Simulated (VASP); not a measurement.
The system is Be.

```
Be
1.0
     3.02957    1.78614    2.12542
    -2.98450    1.72460    2.11181
    -0.03077   -3.47935    2.09275
Be
8
Direct
  0.80960 0.21176 0.48858
  0.69614 0.29476 0.98077
  0.23470 0.22981 0.28543
  0.18793 0.44685 0.77938
  0.48011 0.79969 0.15708
  0.74385 0.72823 0.76100
  0.03343 0.76212 0.33356
  0.31424 0.02678 0.71419
```

* Program: VASP 6.6.1
* Task: relaxation of cell and atoms
* Functional: PBE
* Potentials or basis: VASP PAW PBE potentials, release 64 (Be)
* Cutoff: 600 eV
* k mesh: 6 × 6 × 6
* Occupations: gaussian, width 0.2 eV
* Spin: no spin polarisation

At the start: pressure 4.1 GPa; volume 8.30 Å³/atom.

Problem. How do energy, volume and symmetry change on relaxing?

Solution. Over 12 steps the energy falls by 178.0 meV/atom and the volume is 8.20 Å³/atom (-1.2 %); space group P1 (No. 1, to 0.1 Å) before, R-3c (No. 167, to 0.1 Å).

The path:
| step | energy change (eV) | largest force (eV/Å) | pressure (GPa) | volume (Å³) |
| --- | --- | --- | --- | --- |
| 1 | 0.0000 | 3.6235 | 4.12 | 66.42 |
| 2 | -1.1310 | 1.2552 | -3.90 | 68.48 |
| 3 | -1.1630 | 1.0081 | -4.76 | 68.95 |
| 4 | -1.3530 | 0.6761 | -1.59 | 66.59 |
| 5 | -1.3891 | 0.4562 | 0.96 | 65.09 |
| 6 | -1.4161 | 0.2069 | 0.35 | 65.38 |
| 7 | -1.4179 | 0.1716 | 0.18 | 65.48 |
| 8 | -1.4222 | 0.0826 | -0.07 | 65.63 |
| 9 | -1.4227 | 0.0609 | -0.18 | 65.70 |
| 10 | -1.4236 | 0.0277 | 0.00 | 65.61 |
| 11 | -1.4236 | 0.0254 | 0.07 | 65.58 |
| 12 | -1.4238 | 0.0132 | 0.01 | 65.61 |

Final structure:
```xyz
8
Lattice="3.0022 1.7333 2.1021 -3.0017 1.7330 2.1017 0.0007 -3.4662 2.1018" Properties=species:S:1:pos:R:3 pbc="T T T"
Be    1.8487   -0.0003    3.1537
Be    1.1744    1.7323    2.1013
Be   -0.0001   -0.0007    1.6057
Be   -0.9223   -1.6011    3.1531
Be   -0.9242    1.6014    3.1533
Be    0.0017    0.0004    4.7000
Be    0.9133    1.8856    4.2035
Be   -2.0869   -0.1510    4.2031
```

Run time: the PBE cell relaxation behind this (8 atoms in its input) needed 12 min of wall time on one MPI rank of Intel Xeon 8259CL. The command was `mpirun -np 1 vasp_std > vasp.out`. The host was shared with other jobs.
